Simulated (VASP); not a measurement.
# AlAs (F-43m) in VASP: settings compared, part 2 of 2

VASP 6.6.1. The steps go on from the part before.

## 5. Single point, BLYP

Input file INCAR:

```
PREC = Accurate
ENCUT = 500
EDIFF = 1E-6
ISMEAR = -1
SIGMA = 0.05
LREAL = False
LASPH = True
NELM = 120
ALGO = Normal
ISIF = 2
LWAVE = False
LCHARG = False
GGA = B5
ALDAX = 1.0
AGGAX = 1.0
AGGAC = 1.0
ALDAC = 0.0
NBANDS = 11
GGA_COMPAT = False
```

Input file KPOINTS:

```
regular mesh
0
Gamma
  8 8 8
```

Input file POSCAR:

```
AlAs
1.0
    0.0000000000      2.8491449171      2.8491449171
    2.8491449171      0.0000000000      2.8491449171
    2.8491449171      2.8491449171      0.0000000000
As Al
1 1
Direct
    0.7500000000      0.7500000000      0.7500000000
    0.0000000000      0.0000000000      0.0000000000
```

Potentials or basis: VASP PAW PBE potentials, release 64 (As, Al).

On the command line:

```
$ cat potpaw_PBE.64/As/POTCAR potpaw_PBE.64/Al/POTCAR > POTCAR
$ mpirun -np 1 vasp_std > vasp.out
```

OUTCAR:

```text
PREC = Accurate
   ENCUT = 500
   EDIFF = 1E-6
   ISMEAR = -1
   LREAL = False
   LASPH = True
   NELM = 120
   ISIF = 2
   GGA = B5

 ion  position               nearest neighbor table
   1  0.750  0.750  0.750-   2 2.47   2 2.47   2 2.47   2 2.47
   2  0.000  0.000  0.000-   1 2.47   1 2.47   1 2.47   1 2.47

  LATTYP: Found a face centered cubic cell.
 ALAT       =     5.6982898342

  Lattice vectors:

 A1 = (   0.0000000000,   2.8491449171,   2.8491449171)
 A2 = (   2.8491449171,   0.0000000000,   2.8491449171)
 A3 = (   2.8491449171,   2.8491449171,   0.0000000000)

Analysis of symmetry for initial positions (statically):
=====================================================================
 Subroutine PRICEL returns:
 Original cell was already a primitive cell.

 Routine SETGRP: Setting up the symmetry group for a
 face centered cubic supercell.

 Subroutine GETGRP returns: Found 24 space group operations
 (whereof 24 operations were pure point group operations)
 out of a pool of 48 trial point group operations.

The static configuration has the point symmetry T_d .

Analysis of symmetry for dynamics (positions and initial velocities):
=====================================================================
 Subroutine PRICEL returns:
 Original cell was already a primitive cell.

 Routine SETGRP: Setting up the symmetry group for a
 face centered cubic supercell.

 Subroutine GETGRP returns: Found 24 space group operations
 (whereof 24 operations were pure point group operations)
 out of a pool of 48 trial point group operations.

The dynamic configuration has the point symmetry T_d .

 Subroutine INISYM returns: Found 24 space group operations
 (whereof 24 operations are pure point group operations),
 and found     1 'primitive' translations

----------------------------------------------------------------------------------------

                                     Primitive cell

  volume of cell :      46.2566

  direct lattice vectors                    reciprocal lattice vectors
     0.000000000  2.849144917  2.849144917    -0.175491249  0.175491249  0.175491249
     2.849144917  0.000000000  2.849144917     0.175491249 -0.175491249  0.175491249
     2.849144917  2.849144917  0.000000000     0.175491249  0.175491249 -0.175491249

  length of vectors
     4.029299383  4.029299383  4.029299383     0.303959760  0.303959760  0.303959760

  position of ions in fractional coordinates (direct lattice)
     0.750000000  0.750000000  0.750000000
     0.000000000  0.000000000  0.000000000

  ion indices of the primitive-cell ions
   primitive index   ion index
                 1           1
                 2           2

----------------------------------------------------------------------------------------

 KPOINTS: regular mesh

Automatic generation of k-mesh.
 Grid dimensions read from file:
 generate k-points for:    8    8    8

 Generating k-lattice:

  Cartesian coordinates                     Fractional coordinates (reciprocal lattice)
    -0.021936406  0.021936406  0.021936406     0.125000000  0.000000000  0.000000000
     0.021936406 -0.021936406  0.021936406     0.000000000  0.125000000  0.000000000
     0.021936406  0.021936406 -0.021936406     0.000000000  0.000000000  0.125000000

  Length of vectors
     0.037994970  0.037994970  0.037994970

  Shift w.r.t. Gamma in fractional coordinates (k-lattice)
     0.000000000  0.000000000  0.000000000

 Subroutine IBZKPT returns following result:
 ===========================================

 Found     29 irreducible k-points:

 Following reciprocal coordinates:
            Coordinates               Weight
  0.000000  0.000000  0.000000      1.000000
  0.125000  0.000000  0.000000      8.000000
  0.250000  0.000000  0.000000      8.000000
  0.375000  0.000000  0.000000      8.000000
  0.500000  0.000000  0.000000      4.000000
  0.125000  0.125000  0.000000      6.000000
[... 16 lines left out ...]
  0.500000  0.250000  0.125000     48.000000
 -0.375000  0.250000  0.125000     24.000000
 [... further k-points ...]
   k-points           NKPTS =     29   k-points in BZ     NKDIM =     29   number of bands    NBANDS=     11
   number of dos      NEDOS =    301   number of ions     NIONS =      2
   total plane-waves  NPLWV =  27000
   dimension x,y,z NGX =    30 NGY =   30 NGZ =   30
   dimension x,y,z NGXF=    60 NGYF=   60 NGZF=   60
   ions per type =               1   1
   NGX,Y,Z   is equivalent  to a cutoff of  12.38, 12.38, 12.38 a.u.
   NGXF,Y,Z  is equivalent  to a cutoff of  24.76, 24.76, 24.76 a.u.
 SYSTEM =  unknown system
   PREC   = accura    normal or accurate (medium, high low for compatibility)
   ISTART =      0    job   : 0-new  1-cont  2-samecut
   ICHARG =      2    charge: 1-file 2-atom 10-const
   ISPIN  =      1    spin polarized calculation?
   LNONCOLLINEAR =      F non collinear calculations
   LSORBIT =      F    spin-orbit coupling
   LASPH  =      T    aspherical Exc in radial PAW
   ENCUT  =  500.0 eV  36.75 Ry    6.06 a.u.   7.35  7.35  7.35*2*pi/ulx,y,z
   NELM   =    120;   NELMIN=  2; NELMDL= -5     # of ELM steps
   EDIFF  = 0.1E-05   stopping-criterion for ELM
   LREAL  =      F    real-space projection
   EDIFFG = 0.1E-04   stopping-criterion for IOM
   NSW    =      0    number of steps for IOM
   IBRION =     -1    ionic relax: 0-MD 1-quasi-New 2-CG
   NFREE  =      0    steps in history (QN), initial steepest desc. (CG)
   ISIF   =      2    stress and relaxation
   ISYM   =      2    0-nonsym 1-usesym 2-fastsym
   POTIM  = 0.5000    time-step for ionic-motion
   TEBEG  =    0.0;   TEEND  =   0.0 temperature during run
   PSTRESS=    0.0 pullay stress
   NELECT =       8.0000    total number of electrons
   NUPDOWN=      -1.0000    fix difference up-down
   EMIN   =  10.00;   EMAX   =-10.00  energy-range for DOS
   EFERMI =   0.00;   METHOD = LEGACY
   ISMEAR =    -1;   SIGMA  =   0.05  broadening in eV -4-tet -1-fermi 0-gaus
   EFERMI_NEDOS =   21; number of points for ismear=-14 and -15
   IALGO  =     38    algorithm
   IMIX   =      4    mixing-type and parameters
     AMIX     =   0.40;   BMIX     =  1.00
     AMIX_MAG =   1.60;   BMIX_MAG =  1.00
  volume/ion in A,a.u.               =      23.13       156.08
  Fermi-wavevector in a.u.,A,eV,Ry     =   0.912109  1.723637 11.319281  0.831944
  Thomas-Fermi vector in A             =   2.036467
   LORBIT       =      0    0 simple, 1 ext, 2 COOP (PROOUT), +10 PAW based schemes
   GGA     = B5    functional components
   LHFCALC =     F    Hartree Fock is set to
   AEXX    =    0.0000 exact exchange contribution
   IVDW    =     0    specifies the selected vdW correction
   LEPSILON=     F    determine dielectric tensor
   LRPA    =     F    only Hartree local field effects (RPA)
 non-spin polarized calculation
  energy-cutoff  :      500.00
  volume of cell :       46.26
 maximum number of plane-waves:      1211
 NGX is ok and might be reduce to    30
   NGX = 15   NGY = 15   NGZ = 15

 number of electron       7.9999999 magnetization

 Free energy of the ion-electron system (eV)
  ---------------------------------------------------
  ext. energy  EPLUGINS =         0.00000000
  ---------------------------------------------------
  free energy    TOTEN  =        -8.12839025 eV

  energy without entropy =       -8.12839025  energy(sigma->0) =       -8.12839025

 E-fermi :   4.9957     XC(G=0):  -8.3480

 val. band max:        4.1335824070   @ k =   0.0000   0.0000   0.0000
 cond. band min:       5.8521335811   @ k =   0.5000   0.5000   0.0000
 fundamental gap:      1.7185511741
 Fermi energy:         4.9956646960

 k-point     1 :       0.0000    0.0000    0.0000
  band No.  band energies     occupation
      1      -7.5994      2.00000
      2       4.1336      2.00000
      3       4.1336      2.00000
      4       4.1336      2.00000
      5       6.0811      0.00000
      6       8.4759      0.00000
      7       8.4759      0.00000
      8       8.4759      0.00000
      9      13.0952      0.00000
     10      13.2533      0.00000
     11      13.2533      0.00000
[... 309 lines left out ...]
 k-point    24 :      -0.3750    0.2500    0.1250
  band No.  band energies     occupation
      1      -6.0078      2.00000
      2      -0.9961      2.00000
      3       1.5570      2.00000
      4       2.6652      2.00000
      5       7.8484      0.00000
      6       8.5310      0.00000
      7      10.8111      0.00000
      8      11.8288      0.00000
      9      12.5409      0.00000
     10      15.2511      0.00000
     11      16.4827      0.00000

 [... further k-points ...]

------------------------ aborting loop because EDIFF is reached ----------------------------------------

  FORCE on cell =-STRESS in cart. coord.  units (eV):
  Direction    XX          YY          ZZ          XY          YZ          ZX
  --------------------------------------------------------------------------------------
  -------------------------------------------------------------------------------------
  Total        1.1001415      1.1001415      1.1001415      0.0000000      0.0000000      0.0000000
  in kB       38.1053132     38.1053132     38.1053132      0.0000000      0.0000000      0.0000000
  external PRESSURE =      38.1053132 kB  Pullay stress =       0.0000000 kB

 VOLUME and BASIS-vectors are now :
 -----------------------------------------------------------------------------
  energy-cutoff  :      500.00
  volume of cell :       46.26
      direct lattice vectors                 reciprocal lattice vectors
     0.000000000  2.849144917  2.849144917    -0.175491249  0.175491249  0.175491249
     2.849144917  0.000000000  2.849144917     0.175491249 -0.175491249  0.175491249
     2.849144917  2.849144917  0.000000000     0.175491249  0.175491249 -0.175491249

 POSITION                                       TOTAL-FORCE (eV/Angst)
 -----------------------------------------------------------------------------------
      4.27372      4.27372      4.27372        -0.000000     -0.000000     -0.000000
      0.00000      0.00000      0.00000         0.000000      0.000000      0.000000
 -----------------------------------------------------------------------------------
    total drift:                                0.000000      0.000000      0.000000

  FREE ENERGIE OF THE ION-ELECTRON SYSTEM (eV)
  ---------------------------------------------------
  free  energy   TOTEN  =        -8.1283902511 eV

  energy  without entropy=       -8.1283902502  energy(sigma->0) =       -8.12839025
```

OSZICAR:

```text
N       E                     dE             d eps       ncg     rms          rms(c)
DAV:   1     0.148191691292E+02    0.14819E+02   -0.27839E+03   638   0.521E+02
DAV:   2    -0.738967569597E+01   -0.22209E+02   -0.21163E+02   825   0.863E+01
DAV:   3    -0.839736426288E+01   -0.10077E+01   -0.10066E+01   830   0.183E+01
DAV:   4    -0.840524491834E+01   -0.78807E-02   -0.78800E-02   733   0.193E+00
DAV:   5    -0.840540696135E+01   -0.16204E-03   -0.16204E-03   787   0.265E-01    0.319E+00
DAV:   6    -0.815969435491E+01    0.24571E+00   -0.51367E-01   692   0.264E+00    0.183E+00
DAV:   7    -0.812701092217E+01    0.32683E-01   -0.22146E-01   731   0.190E+00    0.759E-01
DAV:   8    -0.812822690071E+01   -0.12160E-02   -0.16910E-02   713   0.671E-01    0.108E-01
DAV:   9    -0.812829252585E+01   -0.65625E-04   -0.59430E-04   755   0.141E-01    0.622E-02
DAV:  10    -0.812838707520E+01   -0.94549E-04   -0.11958E-04   698   0.671E-02    0.917E-03
DAV:  11    -0.812839005127E+01   -0.29761E-05   -0.15769E-05   767   0.191E-02    0.418E-03
DAV:  12    -0.812839025112E+01   -0.19985E-06   -0.11837E-06   684   0.595E-03
   1 F= -.81283903E+01 E0= -.81283903E+01  d E =-.902546E-09
```

stdout:

```text
POSCAR found type information on POSCAR AsAl
 POSCAR found :  2 types and       2 ions
 scaLAPACK will be used
 -----------------------------------------------------------------------------
|                                                                             |
|                                                                             |
|     You enforced a specific xc type in the INCAR file but a different       |
|     I HOPE YOU KNOW WHAT YOU ARE DOING!                                     |
|                                                                             |
 -----------------------------------------------------------------------------

 LDA part: xc-table for (Slater(with rela. corr.)+VWN5), standard interpolation
 POSCAR, INCAR and KPOINTS ok, starting setup
 FFT: planning ... GRIDC
 FFT: planning ... GRID_SOFT
 FFT: planning ... GRID
 WAVECAR not read
 entering main loop
```

Wall time 27 s (1 thread of Intel Xeon Platinum 8488C (Sapphire Rapids), shared host); peak memory 0.17 GiB.

What came out:

```yaml
Free_energy: -8.1284 eV
Pressure: 3.8 GPa
Band_gap_on_the_k_mesh: 1.72 eV, indirect (least direct gap 1.95 eV)
```

Caveat: the PAW data sets were made with another functional, which shifts forces and pressure a little. Expect the measured gap to be larger: semilocal functionals such as BLYP lack the derivative discontinuity.

## 6. Single point, PBE+D3(BJ)

This run uses another cell than the first one, of 23.58 Å³/atom, 1.020 times its volume.

Input file INCAR:

```
SYSTEM = AlAs
PREC = Accurate ; ENCUT = 500
EDIFF = 1E-6 ; ISMEAR = -1
SIGMA = 0.05 ; LREAL = .FALSE.
LASPH = .TRUE. ; NELM = 120
ALGO = Normal ; ISIF = 2
LWAVE = .FALSE. ; LCHARG = .TRUE.
GGA = PE ; IVDW = 12
LELF = .TRUE. ; LVHAR = .TRUE.
NBANDS = 11 ; GGA_COMPAT = .FALSE.
```

Input file KPOINTS:

```
Automatic mesh
0
G
  8 8 8
  0 0 0
```

Input file POSCAR:

```
AlAs
1.0
    0.0000000000      2.8676463766      2.8676463766
    2.8676463766      0.0000000000      2.8676463766
    2.8676463766      2.8676463766      0.0000000000
As Al
1 1
Direct
    0.7500000000      0.7500000000      0.7500000000
    0.0000000000      0.0000000000      0.0000000000
```

Potentials or basis: VASP PAW PBE potentials, release 64 (As, Al).

On the command line:

```
$ cat potpaw_PBE.64/As/POTCAR potpaw_PBE.64/Al/POTCAR > POTCAR
$ mpirun -np 1 vasp_std > vasp.out
```

Run time: 11 s. Hardware: 1 thread of Intel Xeon Platinum 8488C (Sapphire Rapids), shared host; peak memory 0.18 GiB.

It converged, with:

* Free energy: -9.9958 eV
* Pressure: -2.4 GPa
* Band gap on the k mesh: 1.50 eV, indirect (least direct gap 1.75 eV)
* Dispersion energy per atom: -0.304 eV

Levels at points of the mesh, in eV from the valence-band top:
```
           k point  band 2  band 3  band 4  band 5  band 6  band 7
(0.00, 0.00, 0.00)    0.00    0.00    0.00    1.75    4.22    4.22
(0.50, 0.00, 0.00)   -5.40   -0.80   -0.80    2.00    4.65    4.65
(0.50, 0.50, 0.00)   -5.30   -2.09   -2.09    1.50    2.29   10.03
```

## 7. Overview

```csv
level,cell,gap on the mesh (eV),pressure (GPa)
PBE+D3(BJ),"a = 4.029 Å, angles 60.0°, 2 atoms",1.47,-1.1
PBEsol,"a = 4.013 Å, angles 60.0°, 2 atoms",1.33,0.3
BLYP,"a = 3.976 Å, angles 60.0°, 2 atoms",1.66,7.1
BLYP,"a = 4.029 Å, angles 60.0°, 2 atoms",1.72,3.8
PBE+D3(BJ),"a = 4.055 Å, angles 60.0°, 2 atoms",1.50,-2.4
```

Alike in all rows: task single point; potentials or basis VASP PAW PBE potentials, release 64 (As, Al); no spin polarisation; k mesh 8 × 8 × 8; cutoff (eV) 500; smearing fermi-dirac 0.05 eV.

Caveats: the PAW data sets were made with another functional, which shifts forces and pressure a little (some runs).

Total energies depend on the potentials used, so only differences within one code and one set of settings carry meaning.
